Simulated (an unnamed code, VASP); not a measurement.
# One calculation of In2Sb, two programs

```
In Sb
1.0
     5.37990    0.00000    0.00000
    -2.68995    4.65913    0.00000
     0.00000    0.00000    6.72255
In Sb
4 2
Direct
  0.66667 0.33333 0.25000
  0.33333 0.66667 0.75000
  0.00000 0.00000 0.50000
  0.00000 0.00000 0.00000
  0.66667 0.33333 0.75000
  0.33333 0.66667 0.25000
```

Alike in both runs: task single point; functional PBEsol; k mesh 12 × 12 × 6; occupations gaussian, width 0.1 eV; no spin polarisation.

|  | VASP | unnamed code |
| --- | --- | --- |
| version | VASP 6.6.1 | unnamed code |
| potentials or method | VASP PAW PBE potentials, release 64 (In_d, Sb) | scalar-relativistic, plane waves, PAW |
| plane-wave cutoff (eV) | 500 | 420 |
| valence electrons in the cell | 62 | 82 |

VASP gave:

* gap on the k mesh at the Fermi level (eV): none
* pressure (GPa): -2.6
* traceless stress, the component that is largest in VASP (GPa): -0.96

Question: Estimate the unnamed code's values.

Answer: gap on the k mesh at the Fermi level (eV): none; pressure (GPa): -2.6; traceless stress, the component that is largest in VASP (GPa): -0.95.

VASP's potentials were made for PBE, not for PBEsol. A gap of «none» marks a metal or a gap that the smearing closes. VASP's potentials hold 62 valence electrons a cell and the unnamed code's 82, so a difference there can come from the potentials and not from the codes.

Neither program's run includes spin-orbit coupling.

Time and hardware:

- unnamed code: 23 s of wall time on 1 thread of an Intel Xeon 6975P-C (Granite Rapids), started by `dft run input.yaml --threads 1 --pin off --max-ram 2560MiB --backend cpu --events-out ev --progress --plain --runs-dir out`.

Each time is that of a single run on a host shared with other jobs, which can slow it. A time includes anything else that the run computed. The unnamed code was a development build. These times show the scale of the cost.
